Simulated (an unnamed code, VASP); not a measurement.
# One calculation of ZrSe2, two programs

```xyz
9
Lattice="0.0000 6.7376 0.0000 -5.8349 -3.3688 0.0000 0.0000 0.0000 24.2200" Properties=species:S:1:pos:R:3 pbc="T T T"
Se   -3.8899    2.2459    7.6361
Se   -5.8230   -1.1215    7.6361
Se   -1.9412    5.6256    7.6362
Se   -1.9375    1.1368   10.6928
Se   -3.8773    4.4886   10.6922
Se   -5.8393    1.1236   10.6913
Zr   -3.8846    0.0039    9.1802
Zr    0.0052    0.0038    9.1761
Zr   -1.9396    3.3726    9.1482
```

Alike in both runs: task single point; functional PBE; dispersion D3(BJ); k mesh 6 × 6 × 1; occupations gaussian, width 0.04 eV; no spin polarisation.

```csv
,VASP,unnamed code
version,VASP 6.6.1,unnamed code
potentials or method,"VASP PAW PBE potentials, release 64 (Se, Zr_sv)","scalar-relativistic, plane waves, PAW"
plane-wave cutoff (eV),400,420
valence electrons in the cell,72,132
```

|  | VASP | unnamed code | unnamed code less VASP |
| --- | --- | --- | --- |
| gap on the k mesh at the Fermi level (eV) | 0.80 | 0.80 | +0.001 |
| least direct gap on the mesh (eV) | 1.18 | 1.19 | +0.002 |
| rms of the force components (eV/Å) | 0.033 | 0.027 | -0.0052 |

VASP's potentials hold 72 valence electrons a cell and the unnamed code's 132, so a difference there can come from the potentials and not from the codes. The unnamed code's warnings: xc potential rough in thin density.

How long it took:

- unnamed code: 17 s of wall time on 4 threads of an AMD EPYC 9R45 (Zen 5), started by `dft run input.yaml --threads 4 --pin off --max-ram 12288MiB --backend cpu --events-out ev --progress --plain --runs-dir out`.

Each time is that of a single run on a host shared with other jobs, which can slow it. A time includes anything else that the run computed. The unnamed code was a development build. These times show the scale of the cost.
